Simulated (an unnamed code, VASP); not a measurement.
## Ga4Sb3P: VASP beside the unnamed code

File POSCAR:

```
Ga4Sb3P
1.0
    4.1761623986      0.0000000000      0.0000000000
    0.0000000000      8.3572177655      0.0000000000
    0.0000000000      0.0000000000      5.8830644714
P Ga Sb
1 4 3
Direct
    0.0000000000      0.0000000000      0.0009949676
    0.5000000000      0.0000000000      0.7861233012
    0.0000000000      0.7707439661      0.2369145066
    0.5000000000      0.5000000000      0.7378858369
    0.0000000000      0.2292560339      0.2369145066
    0.5000000000      0.7610286719      0.5003011288
    0.0000000000      0.5000000000      0.0005646233
    0.5000000000      0.2389713281      0.5003011288
```

INCAR.step1

```
SYSTEM = Ga4Sb3P
PREC     = Accurate       ! precision mode
ENCUT    = 520            ! plane-wave cutoff, eV
ISMEAR   = -1             ! smearing method
SIGMA    = 0.02           ! smearing width, eV
LREAL    = .False.        ! projectors in reciprocal space
LASPH    = .True.         ! aspherical terms in the spheres
NELM     = 100            ! most SCF steps
NBANDS   = 46             ! bands
GGA      = PE             ! functional
ALGO     = Normal         ! electronic algorithm
EDIFF    = 1E-4           ! SCF threshold, eV
LWAVE    = .True.         ! write WAVECAR
LCHARG   = .False.        ! write CHGCAR
```

Contents of INCAR.step2:

```
SYSTEM = Ga4Sb3P
PREC     = Accurate       ! precision mode
ENCUT    = 520            ! plane-wave cutoff, eV
EDIFF    = 1E-7           ! SCF threshold, eV
ISMEAR   = -1             ! smearing method
SIGMA    = 0.02           ! smearing width, eV
LREAL    = .False.        ! projectors in reciprocal space
LASPH    = .True.         ! aspherical terms in the spheres
NELM     = 100            ! most SCF steps
ALGO     = Normal         ! electronic algorithm
ISIF     = 2              ! what is computed and relaxed
LWAVE    = .False.        ! write WAVECAR
LCHARG   = .False.        ! write CHGCAR
METAGGA  = R2SCAN         ! meta-GGA
LMIXTAU  = .True.       
NBANDS   = 46             ! bands
ISTART   = 1
```

KPOINTS

```
regular mesh
0
Gamma
  6 4 4
  0 0 0
```

Input for the unnamed code:

```yaml
crystal:
  lattice:
    - [4.1761623986, 0.0, 0.0]
    - [0.0, 8.3572177655, 0.0]
    - [0.0, 0.0, 5.8830644714]
  atoms:
    - { symbol: P, position: [0.0, 0.0, 0.0009949676] }
    - { symbol: Ga, position: [0.5, 0.0, 0.7861233012] }
    - { symbol: Sb, position: [0.5, 0.7610286719, 0.5003011288] }
    - { symbol: Ga, position: [0.0, 0.7707439661, 0.2369145066] }
    - { symbol: Sb, position: [0.0, 0.5, 0.0005646233] }
    - { symbol: Ga, position: [0.5, 0.5, 0.7378858369] }
    - { symbol: Sb, position: [0.5, 0.2389713281, 0.5003011288] }
    - { symbol: Ga, position: [0.0, 0.2292560339, 0.2369145066] }
kpoints:
  mp_grid: { grid: [6, 4, 4] }
hamiltonian:
  xc: r2scan
scf:
  occupations: { method: fermi_dirac, width: 0.02 }
  n_extra_bands: 6
output:
  forces: true
  stress: true
  eigenvalues: true
```

Alike in both runs: task single point; functional r2SCAN; k mesh 6 × 4 × 4; occupations fermi-dirac, width 0.02 eV; no spin polarisation.

```csv
,VASP,unnamed code
version,VASP 6.6.1,unnamed code
potentials or method,"VASP PAW PBE potentials, release 64 (P, Ga_d, Sb)","plane waves, PAW"
plane-wave cutoff (eV),520,500
valence electrons in the cell,72,102
```

The unnamed code gave:

| Quantity | Value |
| --- | --- |
| pressure (GPa) | 2.0 |
| rms of the force components (eV/Å) | 0.020 |

Task: Which values does VASP return?

Result: Pressure (GPa): 2.1; rms of the force components (eV/Å): 0.022.

VASP's potentials were made for PBE, not for r2SCAN. VASP's potentials hold 72 valence electrons a cell and the unnamed code's 102, so a difference there can come from the potentials and not from the codes.

Neither program's run includes spin-orbit coupling.

How long it took:

- unnamed code: 36 s of wall time on 2 threads of an Arm Neoverse V2, started by `dft run input.yaml --threads 2 --pin off --max-ram 3686MiB --backend cpu --events-out ev --progress --plain --runs-dir out`.

Each run was timed once on a host shared with other jobs, which can slow it. A time includes anything else that the run computed. The unnamed code was a development build.
